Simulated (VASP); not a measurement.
Crystal: BaErO4.

```
Ba Er O
1.0
     0.00000    3.53955    3.53955
     3.53955    0.00000    3.53955
     3.53955    3.53955    0.00000
Ba Er O
1 1 4
Direct
  0.25000 0.25000 0.25000
  0.00000 0.00000 0.00000
  0.62523 0.62523 0.12432
  0.62523 0.12432 0.62523
  0.62523 0.62523 0.62523
  0.12432 0.62523 0.62523
```

The cell was built from a structure type or drawn by symmetry, and may not be a known phase.

| Quantity | Value |
| --- | --- |
| Program | VASP 6.6.1 |
| Task | relaxation of cell and atoms |
| Functional | PBE |
| Potentials or basis | VASP PAW PBE potentials, release 64 (Ba_sv, Er_3, O), 4f in core |
| Cutoff | 600 eV |
| k mesh | 4 × 4 × 4 |
| Occupations | gaussian, width 0.1 eV |
| Spin | no spin polarisation |

At the start: pressure -11.3 GPa; volume 14.78 Å³/atom.

Task: Where does the relaxation end?

Result: Over 5 steps the energy falls by 79.5 meV/atom and the volume is 12.88 Å³/atom (-12.8 %); space group F-43m (No. 216, to 0.1 Å) before and after.

Step by step:
| step | energy change (eV) | largest force (eV/Å) | pressure (GPa) | volume (Å³) |
| --- | --- | --- | --- | --- |
| 1 | 0.0000 | 0.2374 | -11.29 | 88.69 |
| 2 | -0.4695 | 0.1241 | 1.76 | 75.98 |
| 3 | -0.4751 | 0.1397 | 0.11 | 77.05 |
| 4 | -0.4749 | 0.1427 | -0.21 | 77.27 |
| 5 | -0.4771 | 0.0257 | -0.26 | 77.29 |

Final structure:
```
Ba Er O
1.0
     0.00000    3.38095    3.38095
     3.38095    0.00000    3.38095
     3.38095    3.38095    0.00000
Ba Er O
1 1 4
Direct
  0.25000 0.25000 0.25000
  0.00000 0.00000 0.00000
  0.62661 0.62661 0.12016
  0.62661 0.12016 0.62661
  0.62661 0.62661 0.62661
  0.12016 0.62661 0.62661
```

Caveat: the k points lie up to 0.40 Å⁻¹ apart in the final cell, too coarse for converged energies and pressures of a metal; an odd number of electrons without spin polarisation forces a metal; a magnetic or distorted state may lie lower; the run has no spin polarisation.

Timing: the PBE cell relaxation behind this (6 atoms in its input) took 59 s (wall time) on one MPI rank of Intel Xeon 6975P-C (Granite Rapids). Command: `mpirun -np 1 vasp_std > vasp.out`. The host was shared with other jobs.
